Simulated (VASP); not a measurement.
TiO2, 6 atoms in the cell. It takes space group P4_2/mnm (No. 136, tetragonal). The conventional cell has a = 4.673 Å, b = 4.673 Å, c = 2.765 Å, α = 90.00°, β = 90.00°, γ = 90.00°. Ti (site symmetry mmm) has 6 O at 1.89 to 2.01 Å within 2.5 Å. O (site symmetry m2m) has 3 Ti at 1.89 to 2.01 Å and 1 O at 2.59 Å within 2.6 Å. 

```yaml
Program: VASP 6.6.1
Task: single point
Functional: LDA
Potentials_or_basis: VASP PAW LDA potentials, release 64 (Ti_sv, O)
Cutoff: 520 eV
k_mesh: 8 × 8 × 10
Occupations: gaussian, width 0.05 eV
Spin: no spin polarisation
Dipole_correction: no
Further_INCAR_settings: ALGO = Normal; EDIFF = 1e-06; NBANDS = 33
```

Potentials or basis: VASP PAW LDA potentials, release 64 (Ti_sv, O).

Run with:

```console
$ cat potpaw_LDA.64/Ti_sv/POTCAR potpaw_LDA.64/O/POTCAR > POTCAR
$ mpirun -np 1 vasp_std > vasp.out
```

Hardware: 1 thread of Intel(R) Xeon(R) Platinum 8259CL CPU @ 2.50GHz (Skylake/Cascade Lake), on a shared host.

**Question.** How long does it take, and how much memory?

**Answer.** Wall time 4.2 min on 1 thread of Intel(R) Xeon(R) Platinum 8259CL CPU @ 2.50GHz (Skylake/Cascade Lake) (shared host), peak memory 0.25 GiB. Counts: scf iterations 16, k points 90.
